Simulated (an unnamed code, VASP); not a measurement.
## Two plane-wave programs on BaTiO3

INCAR

```
SYSTEM = BaTiO3
  PREC = Accurate
  ENCUT = 520
  EDIFF = 1E-8
  ISMEAR = -1
  SIGMA = 0.02
  LREAL = .FALSE.
  LASPH = .TRUE.
  NELM = 100
  ALGO = Normal
  ISIF = 2
  LWAVE = .FALSE.
  LCHARG = .FALSE.
  GGA = PE
  LEFG = .TRUE.
  NBANDS = 28
```

Contents of KPOINTS:

```
Automatic mesh
0
G
  8 8 8
  0 0 0
```

File POSCAR:

```
BaTiO3
1.0
    2.8276671207      1.6325543733      2.3177320127
   -2.8276671207      1.6325543733      2.3177320127
    0.0000000000     -3.2651087466      2.3177320127
Ba Ti O
1 1 3
Direct
    0.0000000000      0.0000000000      0.0000000000
    0.4860000000      0.4860000000      0.4860000000
    0.5084000000      0.5084000000      0.0185000000
    0.0185000000      0.5084000000      0.5084000000
    0.5084000000      0.0185000000      0.5084000000
```

Input for the unnamed code:

```yaml
crystal:
  lattice:
    - [2.8276671207, 1.6325543733, 2.3177320127]
    - [-2.8276671207, 1.6325543733, 2.3177320127]
    - [0.0, -3.2651087466, 2.3177320127]
  atoms:
    - { symbol: Ba, position: [0.0, 0.0, 0.0] }
    - { symbol: Ti, position: [0.486, 0.486, 0.486] }
    - { symbol: O, position: [0.5084, 0.5084, 0.0185] }
    - { symbol: O, position: [0.0185, 0.5084, 0.5084] }
    - { symbol: O, position: [0.5084, 0.0185, 0.5084] }
kpoints:
  mp_grid: { grid: [8, 8, 8] }
scf:
  occupations: { method: fermi_dirac, width: 0.02 }
hamiltonian:
  xc: pbe
  pseudopotentials: { kind: paw }
output:
  forces: true
  stress: true
  populations: true
  efg:
    quadrupole_moments_barn: { Ba: 0.236, Ti: 0.247, O: -0.02558 }
    contact_densities: true
  write_density: true
  write_potential: true
  elf: true
  volumetric_format: npy
```

Alike in both runs: task electric field gradients; functional PBE; k mesh 8 × 8 × 8; occupations fermi-dirac, width 0.02 eV; no spin polarisation.

```csv
,VASP,unnamed code
version,VASP 6.6.1,unnamed code
potentials or method,"VASP PAW PBE potentials, release 64 (Ba_sv, Ti_sv, O)","plane-wave PAW, scalar-relativistic"
plane-wave cutoff (eV),520,420
valence electrons in the cell,40,40
```

|  | VASP | unnamed code | unnamed code less VASP |
| --- | --- | --- | --- |
| gap on the k mesh at the Fermi level (eV) | 2.35 | 2.41 | +0.055 |
| pressure (GPa) | 6.8 | 5.0 | -1.81 |
| traceless stress, the component that is largest in VASP (GPa) | -0.22 | -0.18 | +0.045 |
| rms of the force components (eV/Å) | 0.103 | 0.086 | -0.0173 |
| size of Vzz on the site where it differs most (V/Å²) | 20.4 | 21.3 | +0.88 |

Atom by atom the forces differ by 0.028 eV/Å (rms over components).

Spin-orbit coupling is off throughout.

Cost of the runs:

|  | unnamed code | VASP |
| --- | --- | --- |
| wall time | 14 s | not given |
| run on | 1 thread | 1 core |
| processor | Intel Xeon Platinum 8488C (Sapphire Rapids) | Intel Xeon 6975P-C (Granite Rapids) |
| launch command | `dft run input.yaml --threads 1 --pin off --max-ram 3072MiB --backend cpu --events-out ev --progress --plain --runs-dir out` | `mpirun -np 1 vasp_std > vasp.out` |

Each time is that of a single run on a shared host, so it is rough. A time includes anything else that the run computed. The unnamed code was a development build. These times show the scale of the cost.
